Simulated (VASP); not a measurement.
# CoSi2 (Fm-3m) in VASP: single point with PBEsol

Aim: the single point of CoSi2 with PBEsol.

All numbers are computed with VASP 6.6.1; they aren't measurements. Logs are shortened: lines on timing, memory, paths and dates and some standing lists are left out, and cuts for length are marked.

## (1) The cell of the first run

The structure is cubic, space group Fm-3m (No. 225). The conventional cell has a = 5.313 Å, b = 5.313 Å, c = 5.313 Å, α = 90.00°, β = 90.00°, γ = 90.00°. Co (site symmetry m-3m) has 8 Si at 2.30 Å within 3.0 Å. Si (site symmetry -43m) has 4 Co at 2.30 Å and 6 Si at 2.66 Å within 3.0 Å.

## (2) Single point, PBEsol

Contents of INCAR:

```
PREC = Accurate
ENCUT = 600
EDIFF = 1E-6
ISMEAR = 0
SIGMA = 0.1
LREAL = False
LASPH = True
NELM = 120
ALGO = Normal
ISIF = 2
LWAVE = False
LCHARG = True
GGA = PS
LELF = True
LVHAR = True
NBANDS = 16
GGA_COMPAT = False
```

Contents of KPOINTS:

```
regular mesh
0
Gamma
  14 14 14
```

Contents of POSCAR:

```
CoSi2
1.0
    0.0000000000      2.6564107517      2.6564107517
    2.6564107517      0.0000000000      2.6564107517
    2.6564107517      2.6564107517      0.0000000000
Co Si
1 2
Direct
    0.0000000000      0.0000000000      0.0000000000
    0.2500000000      0.2500000000      0.2500000000
    0.7500000000      0.7500000000      0.7500000000
```

Potentials or basis: VASP PAW PBE potentials, release 64 (Co, Si).

On the command line:

```sh
cat potpaw_PBE.64/Co/POTCAR potpaw_PBE.64/Si/POTCAR > POTCAR
mpirun -np 1 vasp_std > vasp.out
```

OUTCAR:

```text
PREC = Accurate
   ENCUT = 600
   EDIFF = 1E-6
   ISMEAR = 0
   LREAL = False
   LASPH = True
   NELM = 120
   ISIF = 2
   GGA = PS

 ion  position               nearest neighbor table
   1  0.000  0.000  0.000-   3 2.30   3 2.30   3 2.30   2 2.30   3 2.30   2 2.30   2 2.30   2 2.30

   2  0.250  0.250  0.250-   1 2.30   1 2.30   1 2.30   1 2.30   3 2.66   3 2.66   3 2.66   3 2.66
                             3 2.66   3 2.66
   3  0.750  0.750  0.750-   1 2.30   1 2.30   1 2.30   1 2.30   2 2.66   2 2.66   2 2.66   2 2.66
                             2 2.66   2 2.66

  LATTYP: Found a face centered cubic cell.
 ALAT       =     5.3128215034

  Lattice vectors:

 A1 = (   0.0000000000,   2.6564107517,   2.6564107517)
 A2 = (   2.6564107517,   0.0000000000,   2.6564107517)
 A3 = (   2.6564107517,   2.6564107517,   0.0000000000)

Analysis of symmetry for initial positions (statically):
=====================================================================
 Subroutine PRICEL returns:
 Original cell was already a primitive cell.

 Routine SETGRP: Setting up the symmetry group for a
 face centered cubic supercell.

 Subroutine GETGRP returns: Found 48 space group operations
 (whereof 48 operations were pure point group operations)
 out of a pool of 48 trial point group operations.

The static configuration has the point symmetry O_h .

Analysis of symmetry for dynamics (positions and initial velocities):
=====================================================================
 Subroutine PRICEL returns:
 Original cell was already a primitive cell.

 Routine SETGRP: Setting up the symmetry group for a
 face centered cubic supercell.

 Subroutine GETGRP returns: Found 48 space group operations
 (whereof 48 operations were pure point group operations)
 out of a pool of 48 trial point group operations.

The dynamic configuration has the point symmetry O_h .

 Subroutine INISYM returns: Found 48 space group operations
 (whereof 48 operations are pure point group operations),
 and found     1 'primitive' translations

----------------------------------------------------------------------------------------

                                     Primitive cell

  volume of cell :      37.4900

  direct lattice vectors                    reciprocal lattice vectors
     0.000000000  2.656410752  2.656410752    -0.188223903  0.188223903  0.188223903
[... 82 lines left out ...]
   ISPIN  =      1    spin polarized calculation?
   LNONCOLLINEAR =      F non collinear calculations
   LSORBIT =      F    spin-orbit coupling
   LASPH  =      T    aspherical Exc in radial PAW
   ENCUT  =  600.0 eV  44.10 Ry    6.64 a.u.   7.50  7.50  7.50*2*pi/ulx,y,z
   NELM   =    120;   NELMIN=  2; NELMDL= -5     # of ELM steps
   EDIFF  = 0.1E-05   stopping-criterion for ELM
   LREAL  =      F    real-space projection
   EDIFFG = 0.1E-04   stopping-criterion for IOM
   NSW    =      0    number of steps for IOM
   IBRION =     -1    ionic relax: 0-MD 1-quasi-New 2-CG
   NFREE  =      0    steps in history (QN), initial steepest desc. (CG)
   ISIF   =      2    stress and relaxation
   ISYM   =      2    0-nonsym 1-usesym 2-fastsym
   POTIM  = 0.5000    time-step for ionic-motion
   TEBEG  =    0.0;   TEEND  =   0.0 temperature during run
   PSTRESS=    0.0 pullay stress
   NELECT =      17.0000    total number of electrons
   NUPDOWN=      -1.0000    fix difference up-down
   EMIN   =  10.00;   EMAX   =-10.00  energy-range for DOS
   EFERMI =   0.00;   METHOD = LEGACY
   ISMEAR =     0;   SIGMA  =   0.10  broadening in eV -4-tet -1-fermi 0-gaus
   EFERMI_NEDOS =   21; number of points for ismear=-14 and -15
   IALGO  =     38    algorithm
   IMIX   =      4    mixing-type and parameters
     AMIX     =   0.40;   BMIX     =  1.00
     AMIX_MAG =   1.60;   BMIX_MAG =  1.00
  volume/ion in A,a.u.               =      12.50        84.33
  Fermi-wavevector in a.u.,A,eV,Ry     =   1.257726  2.376757 21.522699  1.581874
  Thomas-Fermi vector in A             =   2.391370
   LORBIT       =      0    0 simple, 1 ext, 2 COOP (PROOUT), +10 PAW based schemes
   GGA     = PS    functional components
   LHFCALC =     F    Hartree Fock is set to
   AEXX    =    0.0000 exact exchange contribution
   IVDW    =     0    specifies the selected vdW correction
   LEPSILON=     F    determine dielectric tensor
   LRPA    =     F    only Hartree local field effects (RPA)
 non-spin polarized calculation
 Gauss-broadening in eV      SIGMA  =   0.10
  energy-cutoff  :      600.00
  volume of cell :       37.49
 maximum number of plane-waves:      1268
   NGX = 15   NGY = 15   NGZ = 15

 number of electron      17.0000001 magnetization

 Free energy of the ion-electron system (eV)
  ---------------------------------------------------
  ext. energy  EPLUGINS =         0.00000000
  ---------------------------------------------------
  free energy    TOTEN  =       -20.98438267 eV

  energy without entropy =      -20.97925131  energy(sigma->0) =      -20.98181699

 E-fermi :  10.3435     XC(G=0): -11.9669

 val. band max:       10.2564727570   @ k =   0.4286   0.0714   0.0000
 cond. band min:      10.3449796940   @ k =   0.4286   0.2143   0.0714
 fundamental gap:      0.0885069370
 Fermi energy:        10.3434755707

 k-point     1 :       0.0000    0.0000    0.0000
  band No.  band energies     occupation
      1      -2.9815      2.00000
      2       6.1357      2.00000
      3       6.1357      2.00000
      4       6.1357      2.00000
      5       8.3409      2.00000
      6       8.3409      2.00000
[... 433 lines left out ...]
      3       6.2806      2.00000
      4       6.3516      2.00000
      5       7.4994      2.00000
      6       8.5261      2.00000
[... 8 lines left out ...]
     15      18.7503      0.00000
     16      19.0350      0.00000

 [... further k-points ...]
[... 5 lines left out ...]
  --------------------------------------------------------------------------------------
  -------------------------------------------------------------------------------------
  Total       -0.0078220     -0.0078220     -0.0078220     -0.0000000      0.0000000     -0.0000000
  in kB       -0.3342824     -0.3342824     -0.3342824     -0.0000000      0.0000000     -0.0000000
  external PRESSURE =      -0.3342824 kB  Pullay stress =       0.0000000 kB

 VOLUME and BASIS-vectors are now :
 -----------------------------------------------------------------------------
  energy-cutoff  :      600.00
  volume of cell :       37.49
      direct lattice vectors                 reciprocal lattice vectors
     0.000000000  2.656410752  2.656410752    -0.188223903  0.188223903  0.188223903
     2.656410752  0.000000000  2.656410752     0.188223903 -0.188223903  0.188223903
     2.656410752  2.656410752  0.000000000     0.188223903  0.188223903 -0.188223903

 POSITION                                       TOTAL-FORCE (eV/Angst)
 -----------------------------------------------------------------------------------
      0.00000      0.00000      0.00000        -0.000000      0.000000     -0.000000
      1.32821      1.32821      1.32821        -0.000000     -0.000000     -0.000000
      3.98462      3.98462      3.98462         0.000000      0.000000      0.000000
 -----------------------------------------------------------------------------------
    total drift:                                0.000000     -0.000000     -0.000000

  FREE ENERGIE OF THE ION-ELECTRON SYSTEM (eV)
  ---------------------------------------------------
  free  energy   TOTEN  =       -20.9843826657 eV

  energy  without entropy=      -20.9792513089  energy(sigma->0) =      -20.98181699
```

OSZICAR:

```text
N       E                     dE             d eps       ncg     rms          rms(c)
DAV:   1     0.656684072859E+02    0.65668E+02   -0.74815E+03  3336   0.115E+03
DAV:   2    -0.189832766673E+02   -0.84652E+02   -0.75683E+02  3704   0.219E+02
DAV:   3    -0.225514582057E+02   -0.35682E+01   -0.34951E+01  4440   0.489E+01
DAV:   4    -0.226139172719E+02   -0.62459E-01   -0.62428E-01  3928   0.606E+00
DAV:   5    -0.226157717664E+02   -0.18545E-02   -0.18544E-02  4400   0.108E+00    0.154E+01
DAV:   6    -0.262671053902E+02   -0.36513E+01   -0.26481E+01  3560   0.108E+02    0.178E+01
DAV:   7    -0.210334290734E+02    0.52337E+01   -0.11695E+01  4184   0.839E+01    0.341E+00
DAV:   8    -0.210218789253E+02    0.11550E-01   -0.78276E-01  3968   0.572E+00    0.193E+00
DAV:   9    -0.209848674436E+02    0.37011E-01   -0.89470E-02  3992   0.556E+00    0.493E-01
DAV:  10    -0.209845530153E+02    0.31443E-03   -0.65565E-03  4704   0.127E+00    0.130E-01
DAV:  11    -0.209843718327E+02    0.18118E-03   -0.75189E-04  4552   0.494E-01    0.380E-02
DAV:  12    -0.209843848052E+02   -0.12972E-04   -0.47246E-05  3968   0.505E-02    0.155E-02
DAV:  13    -0.209843825581E+02    0.22471E-05   -0.42753E-06  4408   0.338E-02    0.615E-03
DAV:  14    -0.209843826657E+02   -0.10765E-06   -0.55539E-07  2040   0.922E-03
   1 F= -.20984383E+02 E0= -.20981817E+02  d E =-.513136E-02
```

Run time: 2.6 min. Hardware: 1 thread of Intel Xeon 8481C, shared host; peak memory 0.22 GiB.

Results:

- Free energy: -20.9844 eV
- Pressure: 0.0 GPa
- Band gap on the k mesh: zero (an odd number of electrons rules out a gap without spin polarisation)

Levels at points of the mesh, in eV from the Fermi level:
| k point | band 7 | band 8 | band 9 | band 10 | band 11 | band 12 |
| --- | --- | --- | --- | --- | --- | --- |
| (0.00, 0.00, 0.00) | 1.02 | 3.42 | 3.42 | 3.42 | 3.51 | 3.51 |
| (0.50, 0.00, 0.00) | -1.72 | -0.49 | -0.49 | 2.72 | 3.48 | 3.48 |
| (0.50, 0.50, 0.00) | -2.06 | -2.01 | -1.40 | 1.67 | 2.87 | 8.60 |

Caveat: the PAW data sets were made with another functional, which shifts forces and pressure a little; an odd number of electrons without spin polarisation forces a metal; a magnetic or distorted state may lie lower.

The gap in the log of VASP goes by the Fermi energy; the results here count the filled bands.